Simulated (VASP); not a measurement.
# FrI (F-43m) in VASP: further runs

FrI is run at these levels: r2SCAN, PBE; tasks: single point.

Everything below comes from runs of VASP 6.6.1. Logs are shortened: lines on timing, memory, paths and dates and some standing lists are left out, and cuts for length are marked.

## Step 1: The cell of the first run

Symmetry: F-43m, No. 216, cubic system. The conventional cell has a = 8.894 Å, b = 8.894 Å, c = 8.894 Å, α = 90.00°, β = 90.00°, γ = 90.00°. Fr (site symmetry -43m) has 4 I at 3.85 Å within 5.1 Å. Within 5.1 Å of I (site symmetry -43m) lie 4 Fr at 3.85 Å.

## Step 2: Single point, r2SCAN

Contents of POSCAR:

```
FrI
1.0
    0.0000000000      4.4470726811      4.4470726811
    4.4470726811      0.0000000000      4.4470726811
    4.4470726811      4.4470726811      0.0000000000
Fr I
1 1
Direct
    0.0000000000      0.0000000000      0.0000000000
    0.2500000000      0.2500000000      0.2500000000
```

Contents of INCAR.step1:

```
SYSTEM = FrI
PREC = Accurate ; ENCUT = 520
ISMEAR = 0 ; SIGMA = 0.05
LREAL = .False. ; LASPH = .True.
NELM = 100 ; NBANDS = 15
GGA = PE ; ALGO = Normal
EDIFF = 1E-4 ; LWAVE = .True.
LCHARG = .False.
```

Contents of INCAR.step2:

```
SYSTEM = FrI
PREC = Accurate ; ENCUT = 520
EDIFF = 1E-6 ; ISMEAR = 0
SIGMA = 0.05 ; LREAL = .False.
LASPH = .True. ; NELM = 100
ALGO = Normal ; ISIF = 2
LWAVE = .False. ; LCHARG = .False.
METAGGA = R2SCAN ; LMIXTAU = .True.
NBANDS = 15 ; ISTART = 1
```

Contents of KPOINTS:

```
Automatic mesh
0
Gamma
  6 6 6
  0 0 0
```

Potentials or basis: VASP PAW PBE potentials, release 64 (Fr_sv, I).

Command:

```bash
cat potpaw_PBE.64/Fr_sv/POTCAR potpaw_PBE.64/I/POTCAR > POTCAR
cp INCAR.step1 INCAR
mpirun -np 1 vasp_std > vasp.out
cp INCAR.step2 INCAR
mpirun -np 1 vasp_std > vasp.out
```

OUTCAR:

```text
SYSTEM = FrI
   PREC = Accurate
   ENCUT = 520
   EDIFF = 1E-6
   ISMEAR = 0
   LREAL = .False.
   LASPH = .True.
   NELM = 100
   ISIF = 2
   METAGGA = R2SCAN
   ISTART = 1

 ion  position               nearest neighbor table
   1  0.000  0.000  0.000-
   2  0.250  0.250  0.250-

  LATTYP: Found a face centered cubic cell.
 ALAT       =     8.8941453622

  Lattice vectors:

 A1 = (   0.0000000000,   4.4470726811,   4.4470726811)
 A2 = (   4.4470726811,   0.0000000000,   4.4470726811)
 A3 = (   4.4470726811,   4.4470726811,   0.0000000000)

Analysis of symmetry for initial positions (statically):
=====================================================================
 Subroutine PRICEL returns:
 Original cell was already a primitive cell.

 Routine SETGRP: Setting up the symmetry group for a
 face centered cubic supercell.

 Subroutine GETGRP returns: Found 24 space group operations
 (whereof 24 operations were pure point group operations)
 out of a pool of 48 trial point group operations.

The static configuration has the point symmetry T_d .

Analysis of symmetry for dynamics (positions and initial velocities):
=====================================================================
 Subroutine PRICEL returns:
 Original cell was already a primitive cell.

 Routine SETGRP: Setting up the symmetry group for a
 face centered cubic supercell.

 Subroutine GETGRP returns: Found 24 space group operations
 (whereof 24 operations were pure point group operations)
 out of a pool of 48 trial point group operations.

The dynamic configuration has the point symmetry T_d .

 Subroutine INISYM returns: Found 24 space group operations
 (whereof 24 operations are pure point group operations),
 and found     1 'primitive' translations

----------------------------------------------------------------------------------------

                                     Primitive cell

  volume of cell :     175.8947

  direct lattice vectors                    reciprocal lattice vectors
     0.000000000  4.447072681  4.447072681    -0.112433512  0.112433512  0.112433512
     4.447072681  0.000000000  4.447072681     0.112433512 -0.112433512  0.112433512
     4.447072681  4.447072681  0.000000000     0.112433512  0.112433512 -0.112433512

  length of vectors
     6.289110498  6.289110498  6.289110498     0.194740555  0.194740555  0.194740555

  position of ions in fractional coordinates (direct lattice)
     0.000000000  0.000000000  0.000000000
     0.250000000  0.250000000  0.250000000

  ion indices of the primitive-cell ions
   primitive index   ion index
                 1           1
                 2           2

----------------------------------------------------------------------------------------

 KPOINTS: Automatic mesh

Automatic generation of k-mesh.
 Grid dimensions read from file:
 generate k-points for:    6    6    6

 Generating k-lattice:

  Cartesian coordinates                     Fractional coordinates (reciprocal lattice)
    -0.018738919  0.018738919  0.018738919     0.166666667  0.000000000  0.000000000
     0.018738919 -0.018738919  0.018738919     0.000000000  0.166666667  0.000000000
     0.018738919  0.018738919 -0.018738919     0.000000000  0.000000000  0.166666667

  Length of vectors
     0.032456759  0.032456759  0.032456759

  Shift w.r.t. Gamma in fractional coordinates (k-lattice)
     0.000000000  0.000000000  0.000000000

 Subroutine IBZKPT returns following result:
 ===========================================

 Found     16 irreducible k-points:

 Following reciprocal coordinates:
            Coordinates               Weight
  0.000000  0.000000  0.000000      1.000000
  0.166667  0.000000  0.000000      8.000000
  0.333333  0.000000  0.000000      8.000000
  0.500000  0.000000  0.000000      4.000000
  0.166667  0.166667  0.000000      6.000000
  0.333333  0.166667  0.000000     24.000000
[... 8 lines left out ...]
 -0.333333  0.333333  0.166667     24.000000
 -0.333333  0.500000  0.166667     12.000000
   k-points           NKPTS =     16   k-points in BZ     NKDIM =     16   number of bands    NBANDS=     15
   number of dos      NEDOS =    301   number of ions     NIONS =      2
   total plane-waves  NPLWV = 110592
   dimension x,y,z NGX =    48 NGY =   48 NGZ =   48
   dimension x,y,z NGXF=    96 NGYF=   96 NGZF=   96
   ions per type =               1   1
   NGX,Y,Z   is equivalent  to a cutoff of  12.69, 12.69, 12.69 a.u.
   NGXF,Y,Z  is equivalent  to a cutoff of  25.38, 25.38, 25.38 a.u.
 SYSTEM =  FrI
   PREC   = accura    normal or accurate (medium, high low for compatibility)
   ISTART =      1    job   : 0-new  1-cont  2-samecut
   ICHARG =      0    charge: 1-file 2-atom 10-const
   ISPIN  =      1    spin polarized calculation?
   LNONCOLLINEAR =      F non collinear calculations
   LSORBIT =      F    spin-orbit coupling
   LASPH  =      T    aspherical Exc in radial PAW
   ENCUT  =  520.0 eV  38.22 Ry    6.18 a.u.  11.69 11.69 11.69*2*pi/ulx,y,z
   NELM   =    100;   NELMIN=  2; NELMDL=  0     # of ELM steps
   EDIFF  = 0.1E-05   stopping-criterion for ELM
   LREAL  =      F    real-space projection
   EDIFFG = 0.1E-04   stopping-criterion for IOM
   NSW    =      0    number of steps for IOM
   IBRION =     -1    ionic relax: 0-MD 1-quasi-New 2-CG
   NFREE  =      0    steps in history (QN), initial steepest desc. (CG)
   ISIF   =      2    stress and relaxation
   ISYM   =      2    0-nonsym 1-usesym 2-fastsym
   POTIM  = 0.5000    time-step for ionic-motion
   TEBEG  =    0.0;   TEEND  =   0.0 temperature during run
   PSTRESS=    0.0 pullay stress
   NELECT =      16.0000    total number of electrons
   NUPDOWN=      -1.0000    fix difference up-down
   EMIN   =  10.00;   EMAX   =-10.00  energy-range for DOS
[... 5 lines left out ...]
     AMIX     =   0.40;   BMIX     =  1.00
     AMIX_MAG =   1.60;   BMIX_MAG =  1.00
  volume/ion in A,a.u.               =      87.95       593.50
  Fermi-wavevector in a.u.,A,eV,Ry     =   0.736259  1.391328  7.375409  0.542077
  Thomas-Fermi vector in A             =   1.829655
   LORBIT       =      0    0 simple, 1 ext, 2 COOP (PROOUT), +10 PAW based schemes
   METAGGA = R2SCAN    functional components
   LHFCALC =     F    Hartree Fock is set to
   AEXX    =    0.0000 exact exchange contribution
   IVDW    =     0    specifies the selected vdW correction
   LEPSILON=     F    determine dielectric tensor
   LRPA    =     F    only Hartree local field effects (RPA)
 non-spin polarized calculation
 Gauss-broadening in eV      SIGMA  =   0.05
  energy-cutoff  :      520.00
  volume of cell :      175.89
 maximum number of plane-waves:      4769
   NGX = 23   NGY = 23   NGZ = 23

 number of electron      15.9999999 magnetization

 Free energy of the ion-electron system (eV)
  ---------------------------------------------------
  ext. energy  EPLUGINS =         0.00000000
  ---------------------------------------------------
  free energy    TOTEN  =       -90.10947198 eV

  energy without entropy =      -90.10947198  energy(sigma->0) =      -90.10947198

 E-fermi :  -2.0012     XC(G=0):  -5.5499

 val. band max:       -2.3086394174   @ k =  -0.3333   0.5000   0.1667
 cond. band min:       1.6812132216   @ k =   0.0000   0.0000   0.0000
 fundamental gap:      3.9898526390
 Fermi energy:        -2.0012270371

 k-point     1 :       0.0000    0.0000    0.0000
  band No.  band energies     occupation
      1     -24.9447      2.00000
      2     -12.6281      2.00000
      3      -8.3699      2.00000
      4      -8.3699      2.00000
      5      -8.3699      2.00000
      6      -2.4729      2.00000
      7      -2.4729      2.00000
      8      -2.4729      2.00000
      9       1.6812      0.00000
     10       4.7184      0.00000
     11       4.7184      0.00000
     12       5.5894      0.00000
     13       5.5894      0.00000
     14       5.5894      0.00000
     15       6.9010      0.00000

 k-point     2 :       0.1667    0.0000    0.0000
  band No.  band energies     occupation
      1     -24.9445      2.00000
      2     -12.6357      2.00000
      3      -8.3747      2.00000
      4      -8.3747      2.00000
      5      -8.3617      2.00000
      6      -2.5040      2.00000
      7      -2.4545      2.00000
      8      -2.4545      2.00000
      9       2.0031      0.00000
     10       4.5215      0.00000
     11       4.5215      0.00000
     12       5.3275      0.00000
     13       5.9343      0.00000
     14       6.0449      0.00000
     15       6.0449      0.00000

 k-point     3 :       0.3333    0.0000    0.0000
  band No.  band energies     occupation
      1     -24.9439      2.00000
      2     -12.6507      2.00000
      3      -8.3843      2.00000
      4      -8.3843      2.00000
      5      -8.3464      2.00000
      6      -2.5428      2.00000
      7      -2.4183      2.00000
      8      -2.4183      2.00000
      9       2.7370      0.00000
     10       4.4439      0.00000
     11       4.4541      0.00000
     12       4.4541      0.00000
     13       5.5979      0.00000
     14       5.9447      0.00000
     15       5.9447      0.00000
[... 199 lines left out ...]
 k-point    15 :      -0.3333    0.3333    0.1667
  band No.  band energies     occupation
      1     -24.9433      2.00000
      2     -12.6654      2.00000
      3      -8.4293      2.00000
      4      -8.4059      2.00000
      5      -8.2826      2.00000
      6      -2.5909      2.00000
      7      -2.4032      2.00000
      8      -2.3349      2.00000
      9       3.2818      0.00000
     10       3.7397      0.00000
     11       4.5667      0.00000
     12       4.8544      0.00000
     13       5.7522      0.00000
     14       6.0004      0.00000
     15       6.5291      0.00000

 k-point    16 :      -0.3333    0.5000    0.1667
  band No.  band energies     occupation
      1     -24.9432      2.00000
      2     -12.6678      2.00000
      3      -8.4264      2.00000
      4      -8.4162      2.00000
      5      -8.2753      2.00000
      6      -2.6348      2.00000
      7      -2.3747      2.00000
      8      -2.3086      2.00000
      9       3.2067      0.00000
     10       3.6719      0.00000
     11       5.0289      0.00000
     12       5.3293      0.00000
     13       5.4116      0.00000
     14       5.7427      0.00000
     15       6.3760      0.00000

------------------------ aborting loop because EDIFF is reached ----------------------------------------

  FORCE on cell =-STRESS in cart. coord.  units (eV):
  Direction    XX          YY          ZZ          XY          YZ          ZX
  --------------------------------------------------------------------------------------
  -------------------------------------------------------------------------------------
  Total       -0.0097231     -0.0097231     -0.0097231      0.0000000     -0.0000000     -0.0000000
  in kB       -0.0885650     -0.0885650     -0.0885650      0.0000000     -0.0000000     -0.0000000
  external PRESSURE =      -0.0885650 kB  Pullay stress =       0.0000000 kB

 VOLUME and BASIS-vectors are now :
 -----------------------------------------------------------------------------
  energy-cutoff  :      520.00
  volume of cell :      175.89
      direct lattice vectors                 reciprocal lattice vectors
     0.000000000  4.447072681  4.447072681    -0.112433512  0.112433512  0.112433512
     4.447072681  0.000000000  4.447072681     0.112433512 -0.112433512  0.112433512
     4.447072681  4.447072681  0.000000000     0.112433512  0.112433512 -0.112433512

 POSITION                                       TOTAL-FORCE (eV/Angst)
 -----------------------------------------------------------------------------------
      0.00000      0.00000      0.00000        -0.000000      0.000000      0.000000
      2.22354      2.22354      2.22354         0.000000     -0.000000     -0.000000
 -----------------------------------------------------------------------------------
    total drift:                               -0.000000     -0.000000     -0.000000

  FREE ENERGIE OF THE ION-ELECTRON SYSTEM (eV)
  ---------------------------------------------------
  free  energy   TOTEN  =       -90.1094719828 eV

  energy  without entropy=      -90.1094719828  energy(sigma->0) =      -90.10947198
```

It took 2.2 min on 1 thread of Intel Xeon Platinum 8488C (Sapphire Rapids), shared host; peak memory 0.39 GiB.

What came out:

```yaml
Free_energy: -90.1095 eV
Pressure: 0.0 GPa
Band_gap_on_the_k_mesh: 3.99 eV (least direct gap 4.15 eV)
```

Caveat: the PAW data sets were made with another functional, which shifts forces and pressure a little; spin-orbit coupling is left out, which moves the levels of the heavy elements. A k mesh can miss the band edges.

## Step 3: Single point, PBE

This run uses another cell than the first one, of 104.76 Å³/atom.

Contents of INCAR:

```
SYSTEM = FrI
  ALGO = Normal
  EDIFF = 1E-6
  ENCUT = 520
  GGA = PE
  ISIF = 2
  ISMEAR = 0
  LASPH = .True.
  LCHARG = .True.
  LELF = .True.
  LREAL = .False.
  LVHAR = .True.
  LWAVE = .False.
  NBANDS = 15
  NELM = 100
  PREC = Accurate
  SIGMA = 0.05
```

Contents of KPOINTS:

```
k-points
0
Gamma
  4 4 4
  0 0 0
```

Contents of POSCAR:

```
FrI
1.0
    0.0000000000      4.7140468853      4.7140468853
    4.7140468853      0.0000000000      4.7140468853
    4.7140468853      4.7140468853      0.0000000000
Fr I
1 1
Direct
    0.0000000000      0.0000000000      0.0000000000
    0.2500000000      0.2500000000      0.2500000000
```

Potentials or basis: VASP PAW PBE potentials, release 64 (Fr_sv, I).

Command:

```bash
cat potpaw_PBE.64/Fr_sv/POTCAR potpaw_PBE.64/I/POTCAR > POTCAR
mpirun -np 1 vasp_std > vasp.out
```

Wall time 31 s (1 thread of Intel Xeon Platinum 8488C (Sapphire Rapids), shared host); peak memory 0.35 GiB.

The run converged. Its results:

* Free energy: -5.0150 eV
* Pressure: -0.6 GPa
* Band gap on the k mesh: 3.25 eV (least direct gap 3.33 eV)

Levels at points of the mesh, in eV from the valence-band top:
| k point | band 5 | band 6 | band 7 | band 8 | band 9 | band 10 | band 11 | band 12 |
| --- | --- | --- | --- | --- | --- | --- | --- | --- |
| (0.00, 0.00, 0.00) | -6.25 | -0.08 | -0.08 | -0.08 | 3.25 | 6.20 | 6.20 | 6.86 |
| (0.50, 0.00, 0.00) | -6.24 | -0.18 | -0.04 | -0.04 | 4.67 | 5.26 | 6.03 | 6.03 |
| (0.50, 0.50, 0.00) | -6.22 | -0.26 | 0.00 | 0.00 | 4.90 | 5.33 | 5.79 | 6.67 |

Caveat: spin-orbit coupling is left out, which moves the levels of the heavy elements. A k mesh can miss the band edges.

## Step 4: Single point, r2SCAN (91.47 Å³/atom)

This run uses another cell than the first one, of 91.47 Å³/atom.

Contents of POSCAR:

```
FrI
1.0
    0.0000000000      4.5055935063      4.5055935063
    4.5055935063      0.0000000000      4.5055935063
    4.5055935063      4.5055935063      0.0000000000
Fr I
1 1
Direct
    0.0000000000      0.0000000000      0.0000000000
    0.2500000000      0.2500000000      0.2500000000
```

Contents of INCAR.step1:

```
ALGO = Normal
EDIFF = 1E-4
ENCUT = 520
GGA = PE
ISMEAR = 0
LASPH = T
LCHARG = F
LREAL = F
LWAVE = T
NBANDS = 15
NELM = 100
PREC = Accurate
SIGMA = 0.05
```

Contents of INCAR.step2:

```
ALGO = Normal
EDIFF = 1E-7
ENCUT = 520
ISIF = 2
ISMEAR = 0
ISTART = 1
LASPH = T
LCHARG = F
LMIXTAU = T
LREAL = F
LWAVE = F
METAGGA = R2SCAN
NBANDS = 15
NELM = 100
PREC = Accurate
SIGMA = 0.05
```

Contents of KPOINTS:

```
k-points
0
Gamma
  6 6 6
```

Command:

```bash
cat potpaw_PBE.64/Fr_sv/POTCAR potpaw_PBE.64/I/POTCAR > POTCAR
cp INCAR.step1 INCAR
mpirun -np 1 vasp_std > vasp.out
cp INCAR.step2 INCAR
mpirun -np 1 vasp_std > vasp.out
```

It took 2.4 min on 1 thread of Intel Xeon Platinum 8488C (Sapphire Rapids), shared host; peak memory 0.39 GiB.

The run converged. Its results:

- Free energy: -90.1049 eV
- Pressure: -0.2 GPa
- Band gap on the k mesh: 3.97 eV (least direct gap 4.11 eV)

Levels at points of the mesh, in eV from the valence-band top:
| k point | band 5 | band 6 | band 7 | band 8 | band 9 | band 10 | band 11 | band 12 |
| --- | --- | --- | --- | --- | --- | --- | --- | --- |
| (0.00, 0.00, 0.00) | -6.13 | -0.14 | -0.14 | -0.14 | 3.97 | 6.99 | 6.99 | 7.83 |
| (0.50, 0.00, 0.00) | -6.11 | -0.22 | -0.08 | -0.08 | 5.62 | 5.94 | 6.81 | 6.81 |
| (0.50, 0.50, 0.00) | -6.06 | -0.35 | 0.00 | 0.00 | 5.48 | 5.97 | 7.21 | 7.81 |

Caveat: the PAW data sets were made with another functional, which shifts forces and pressure a little; spin-orbit coupling is left out, which moves the levels of the heavy elements. A k mesh can miss the band edges.

(Part 1 of 2 ends here.)
